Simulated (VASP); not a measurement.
Set up this calculation in VASP 6.6.1, as the native input.

```yaml
Task: single point
Functional: HSE06
Potentials_or_basis: VASP PAW PBE potentials, release 64 (Te, Pb_d)
Cutoff: 520 eV
k_mesh: 4 × 4 × 4
Occupations: fermi-dirac, width 0.02 eV
Spin: no spin polarisation
Dipole_correction: no
Grid_for_exact_exchange_PRECFOCK: Normal
Further_INCAR_settings: ALGO = Normal; EDIFF = 1e-07; NBANDS = 17
Share_of_exact_exchange: 0.25
Screening_parameter: 0.2079 1/Å
```

Crystal: TePb.

```xyz
2
Lattice="0.0000 3.2593 3.2593 3.2593 0.0000 3.2593 3.2593 3.2593 0.0000" Properties=species:S:1:pos:R:3 pbc="T T T"
Te    3.2593    3.2593    3.2593
Pb    0.0000    0.0000    0.0000
```

The input as run:

POSCAR

```
TePb
1.0
    0.0000000000      3.2593249680      3.2593249680
    3.2593249680      0.0000000000      3.2593249680
    3.2593249680      3.2593249680      0.0000000000
Te Pb
1 1
Direct
    0.5000000000      0.5000000000      0.5000000000
    0.0000000000      0.0000000000      0.0000000000
```

INCAR.step1

```
PREC = Accurate
ENCUT = 520
EDIFF = 1E-5
ISMEAR = -1
SIGMA = 0.02
LREAL = F
LASPH = T
NELM = 60
ALGO = Normal
ISIF = 2
LWAVE = T
LCHARG = F
NBANDS = 17
GGA = PE
```

INCAR.step2

```
PREC = Accurate
ENCUT = 520
EDIFF = 1E-7
ISMEAR = -1
SIGMA = 0.02
LREAL = F
LASPH = T
NELM = 60
ALGO = Normal
ISIF = 2
LWAVE = F
LCHARG = F
GGA = PE
LHFCALC = T
HFSCREEN = 0.2079
PRECFOCK = Normal
NBANDS = 17
ISTART = 1
```

KPOINTS

```
regular mesh
0
Gamma
  4 4 4
```

Potentials or basis: VASP PAW PBE potentials, release 64 (Te, Pb_d).

Command:

```console
$ cat potpaw_PBE.64/Te/POTCAR potpaw_PBE.64/Pb_d/POTCAR > POTCAR
$ cp INCAR.step1 INCAR
$ mpirun -np 1 vasp_std > vasp.out
$ cp INCAR.step2 INCAR
$ mpirun -np 1 vasp_std > vasp.out
```

It gave:

```yaml
Pressure: -0.2 GPa
Band_gap_on_the_k_mesh: 1.15 eV
```

Caveat: the PAW data sets were made with another functional, which shifts forces and pressure a little; spin-orbit coupling is left out, which moves the levels of the heavy elements.

Wall time 9.3 min on 1 thread of Intel(R) Xeon(R) 6975P-C (Granite Rapids) (shared host), peak memory 0.32 GiB.
